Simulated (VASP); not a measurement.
# SrAl2GeS4 (I-42m) in VASP: notebook, part 2 of 2

VASP 6.6.1.

## 3. Single point, PBE

Input file INCAR:

```
  ALGO = Normal
  EDIFF = 1E-6
  ENCUT = 520
  GGA = PE
  ISIF = 2
  ISMEAR = -5
  LASPH = T
  LCHARG = F
  LREAL = F
  LWAVE = F
  NBANDS = 37
  NELM = 80
  PREC = Accurate
  SIGMA = 0.1
```

Input file KPOINTS:

```
k-points
0
Gamma
  4 4 4
```

Input file POSCAR:

```
SrAl2GeS4
1.0
   -3.3430870000      3.3430870000      3.9252390000
    3.3430870000     -3.3430870000      3.9252390000
    3.3430870000      3.3430870000     -3.9252390000
Ge Al S Sr
1 2 4 1
Direct
    0.5000000000      0.5000000000      0.0000000000
    0.7500000000      0.2500000000      0.5000000000
    0.2500000000      0.7500000000      0.5000000000
    0.5323000000      0.5323000000      0.3766000000
    0.4677000000      0.8443000000      0.0000000000
    0.1557000000      0.1557000000      0.6234000000
    0.8443000000      0.4677000000      0.0000000000
    0.0000000000      0.0000000000      0.0000000000
```

Potentials or basis: VASP PAW PBE potentials, release 64 (Ge_d, Al, S, Sr_sv).

Command:

```
$ cat potpaw_PBE.64/Ge_d/POTCAR potpaw_PBE.64/Al/POTCAR potpaw_PBE.64/S/POTCAR potpaw_PBE.64/Sr_sv/POTCAR > POTCAR
$ mpirun -np 1 vasp_std > vasp.out
```

OUTCAR:

```text
EDIFF = 1E-6
   ENCUT = 520
   GGA = PE
   ISIF = 2
   ISMEAR = -5
   LASPH = T
   LREAL = F
   NELM = 80
   PREC = Accurate

 ion  position               nearest neighbor table
   1  0.500  0.500  0.000-   5 2.16   7 2.16   6 2.16   4 2.16   8 3.93   8 3.93
   2  0.750  0.250  0.500-   4 2.54   7 2.54   5 2.54   6 2.54   8 3.88   8 3.88   8 3.88   8 3.88

   3  0.250  0.750  0.500-   4 2.54   5 2.54   7 2.54   6 2.54   8 3.88   8 3.88   8 3.88   8 3.88

   4  0.532  0.532  0.377-   1 2.16   2 2.54   3 2.54   8 3.19   8 3.23
   5  0.468  0.844  0.000-   1 2.16   2 2.54   3 2.54   8 3.19   8 3.23
   6  0.156  0.156  0.623-   1 2.16   2 2.54   3 2.54   8 3.19   8 3.23
   7  0.844  0.468  0.000-   1 2.16   3 2.54   2 2.54   8 3.19   8 3.23
   8  0.000  0.000  0.000-   6 3.19   4 3.19   7 3.19   5 3.19   4 3.23   7 3.23   5 3.23   6 3.23
                             3 3.88   2 3.88   2 3.88   3 3.88   2 3.88   2 3.88   3 3.88   3 3.88

  LATTYP: Found a body centered tetragonal cell.
 ALAT       =     6.6861740000
 C/A-ratio  =     1.1741360605

  Lattice vectors:

 A1 = (  -3.3430870000,   3.3430870000,   3.9252390000)
 A2 = (   3.3430870000,  -3.3430870000,   3.9252390000)
 A3 = (   3.3430870000,   3.3430870000,  -3.9252390000)

Analysis of symmetry for initial positions (statically):
=====================================================================
 Subroutine PRICEL returns:
 Original cell was already a primitive cell.

 Routine SETGRP: Setting up the symmetry group for a
 body centered tetragonal supercell.

 Subroutine GETGRP returns: Found  8 space group operations
 (whereof  8 operations were pure point group operations)
 out of a pool of 16 trial point group operations.

The static configuration has the point symmetry D_2d.

Analysis of symmetry for dynamics (positions and initial velocities):
=====================================================================
[... 136 lines left out ...]
   LORBIT       =      0    0 simple, 1 ext, 2 COOP (PROOUT), +10 PAW based schemes
   GGA     = PE    functional components
   LHFCALC =     F    Hartree Fock is set to
   AEXX    =    0.0000 exact exchange contribution
   IVDW    =     0    specifies the selected vdW correction
   LEPSILON=     F    determine dielectric tensor
   LRPA    =     F    only Hartree local field effects (RPA)
 non-spin polarized calculation
 Fermi weights with tetrahedron method with Bloechl corrections
  energy-cutoff  :      520.00
  volume of cell :      175.48
 maximum number of plane-waves:      4767
 NGX is ok and might be reduce to    48

 number of electron      53.9999992 magnetization

 Free energy of the ion-electron system (eV)
  ---------------------------------------------------
  ext. energy  EPLUGINS =         0.00000000
  ---------------------------------------------------
  free energy    TOTEN  =       -33.85685306 eV

  energy without entropy =      -33.85685306  energy(sigma->0) =      -33.85685306

 E-fermi :   6.1732     XC(G=0):  -9.4539

 val. band max:        6.2678839270   @ k =  -0.2500  -0.2500   0.2500
 cond. band min:       6.0737888171   @ k =  -0.2500   0.2500   0.2500
 fundamental gap:     -0.1940951100
 Fermi energy:         6.1732155119

 k-point     1 :       0.0000    0.0000    0.0000
  band No.  band energies     occupation
      1     -30.6813      2.00000
      2     -20.6506      2.00000
      3     -20.6506      2.00000
      4     -20.6355      2.00000
      5     -20.5874      2.00000
      6     -20.5645      2.00000
[... 509 lines left out ...]
     36       9.5130      0.00000
     37       9.5330      0.00000

------------------------ aborting loop because EDIFF is reached ----------------------------------------

  FORCE on cell =-STRESS in cart. coord.  units (eV):
  Direction    XX          YY          ZZ          XY          YZ          ZX
  --------------------------------------------------------------------------------------
  -------------------------------------------------------------------------------------
  Total        6.2722642      6.2722642      1.5241979      0.0000000      0.0000000      0.0000000
  in kB       57.2681921     57.2681921     13.9165150      0.0000000      0.0000000      0.0000000
  external PRESSURE =      42.8176331 kB  Pullay stress =       0.0000000 kB

 VOLUME and BASIS-vectors are now :
 -----------------------------------------------------------------------------
  energy-cutoff  :      520.00
  volume of cell :      175.48
      direct lattice vectors                 reciprocal lattice vectors
    -3.343087000  3.343087000  3.925239000     0.000000000  0.149562366  0.127380779
     3.343087000 -3.343087000  3.925239000     0.149562366  0.000000000  0.127380779
     3.343087000  3.343087000 -3.925239000     0.149562366  0.149562366  0.000000000

 POSITION                                       TOTAL-FORCE (eV/Angst)
 -----------------------------------------------------------------------------------
      0.00000      0.00000      3.92524        -0.000000     -0.000000     -0.000000
      0.00000      3.34309      1.96262        -0.000000     -0.000000     -0.000000
      3.34309      0.00000      1.96262        -0.000000     -0.000000      0.000000
      1.25901      1.25901      2.70056         0.927065      0.927065     -1.640608
      1.25901     -1.25901      5.14991         0.927065     -0.927065      1.640608
      2.08408      2.08408     -1.22467        -0.927065     -0.927065     -1.640608
     -1.25901      1.25901      5.14991        -0.927065      0.927065      1.640608
      0.00000      0.00000      0.00000        -0.000000     -0.000000      0.000000
 -----------------------------------------------------------------------------------
    total drift:                               -0.000005     -0.000005     -0.000004

  FREE ENERGIE OF THE ION-ELECTRON SYSTEM (eV)
  ---------------------------------------------------
  free  energy   TOTEN  =       -33.8568530554 eV

  energy  without entropy=      -33.8568530554  energy(sigma->0) =      -33.85685306
```

OSZICAR:

```text
N       E                     dE             d eps       ncg     rms          rms(c)
DAV:   1     0.408846848940E+03    0.40885E+03   -0.23972E+04  1277   0.192E+03
DAV:   2     0.239396077984E+02   -0.38491E+03   -0.36724E+03  1134   0.549E+02
DAV:   3    -0.313073348005E+02   -0.55247E+02   -0.54505E+02  1145   0.124E+02
DAV:   4    -0.344537925761E+02   -0.31465E+01   -0.31266E+01  1292   0.350E+01
DAV:   5    -0.346137023037E+02   -0.15991E+00   -0.15934E+00  1596   0.616E+00    0.209E+01
DAV:   6    -0.339030723594E+02    0.71063E+00   -0.15564E+00  1311   0.864E+00    0.138E+01
DAV:   7    -0.338740799934E+02    0.28992E-01   -0.78794E-01  1316   0.391E+00    0.170E+00
DAV:   8    -0.338551839754E+02    0.18896E-01   -0.14194E-01  1426   0.231E+00    0.715E-01
DAV:   9    -0.338566125799E+02   -0.14286E-02   -0.85732E-03  1260   0.492E-01    0.179E-01
DAV:  10    -0.338567398132E+02   -0.12723E-03   -0.49572E-04  1615   0.146E-01    0.868E-02
DAV:  11    -0.338568523947E+02   -0.11258E-03   -0.10076E-04  1132   0.504E-02    0.171E-02
DAV:  12    -0.338568552832E+02   -0.28885E-05   -0.13106E-05  1410   0.265E-02    0.124E-02
DAV:  13    -0.338568534080E+02    0.18752E-05   -0.17170E-06   812   0.742E-03    0.334E-03
DAV:  14    -0.338568530554E+02    0.35258E-06   -0.30859E-07   669   0.389E-03
   1 F= -.33856853E+02 E0= -.33856853E+02  d E =0.000000E+00
```

Run time: 2.4 min. Hardware: 1 thread of AMD EPYC 7R13 (Zen 3), shared host; peak memory 0.34 GiB.

Results:

| Quantity | Value |
| --- | --- |
| Free energy | -33.8569 eV |
| Pressure | 4.3 GPa |
| Largest force | 2.100 eV/Å |
| Band gap on the k mesh | zero (bands 27 and 28 overlap by 0.19 eV) |

Forces on the atoms (eV/Å):
```
Ge   0.000  0.000  0.000
Al   0.000  0.000  0.000
Al   0.000  0.000  0.000
S    0.927  0.927 -1.641
S    0.927 -0.927  1.641
S   -0.927 -0.927 -1.641
S   -0.927  0.927  1.641
Sr   0.000  0.000  0.000
```

Stress tensor (GPa, compression positive):
```
5.73 0.00 0.00
0.00 5.73 0.00
0.00 0.00 1.39
```

Caveat: the cell stands under pressure; forces of over 1 eV/Å act on the atoms, so gaps and moduli don't describe the material at rest; tetrahedron occupations give inexact forces and stress in metals.

## 4. Single point, PBE

Input file INCAR:

```
SYSTEM = SrAl2GeS4
PREC = Accurate ; ENCUT = 520
EDIFF = 1E-7 ; ISMEAR = -1
SIGMA = 0.0151 ; LREAL = .False.
LASPH = .True. ; NELM = 60
ALGO = Normal ; ISIF = 2
LWAVE = .False. ; LCHARG = .False.
GGA = PE ; NBANDS = 37
```

Input file KPOINTS:

```
regular mesh
0
Gamma
  4 4 4
  0 0 0
```

POSCAR is that of step 3.

Command:

```
$ cat potpaw_PBE.64/Ge_d/POTCAR potpaw_PBE.64/Al/POTCAR potpaw_PBE.64/S/POTCAR potpaw_PBE.64/Sr_sv/POTCAR > POTCAR
$ mpirun -np 1 vasp_std > vasp.out
```

Wall time 2.6 min (1 thread of AMD EPYC 7R13 (Zen 3), shared host); peak memory 0.33 GiB.

It converged, with:

```yaml
Free_energy: -33.8674 eV
Pressure: 4.5 GPa
Largest_force: 2.033 eV/Å
Band_gap_on_the_k_mesh: zero (bands 27 and 28 overlap by 0.19 eV)
```

Forces on the atoms (eV/Å):
```
Ge   0.000  0.000  0.000
Al   0.000  0.000  0.000
Al   0.000  0.000  0.000
S    0.901  0.901 -1.584
S    0.901 -0.901  1.584
S   -0.901 -0.901 -1.584
S   -0.901  0.901  1.584
Sr   0.000  0.000  0.000
```

Stress tensor (GPa, compression positive):
```
6.02 0.00 0.00
0.00 6.02 0.00
0.00 0.00 1.54
```

Levels at points of the mesh, in eV from the Fermi level:
```
           k point  band 23  band 24  band 25  band 26  band 27  band 28  band 29  band 30  band 31  band 32
(0.00, 0.00, 0.00)    -3.80    -3.80    -3.54    -2.73    -0.12     1.21     1.40     2.30     2.40     2.63
(0.50, 0.00, 0.00)    -4.05    -3.98    -3.79    -0.79    -0.43     0.38     0.68     1.00     1.68     2.38
(0.50, 0.50, 0.00)    -4.38    -4.18    -4.01    -1.17    -0.64     0.59     1.09     1.20     1.48     1.74
(0.50, 0.50, 0.50)    -3.79    -3.53    -3.53    -1.07    -0.65     0.85     0.85     1.30     1.75     2.00
```

Caveat: the cell stands under pressure; forces of over 1 eV/Å act on the atoms, so gaps and moduli don't describe the material at rest.

The gap in the log of VASP goes by the Fermi energy; the results here count the filled bands.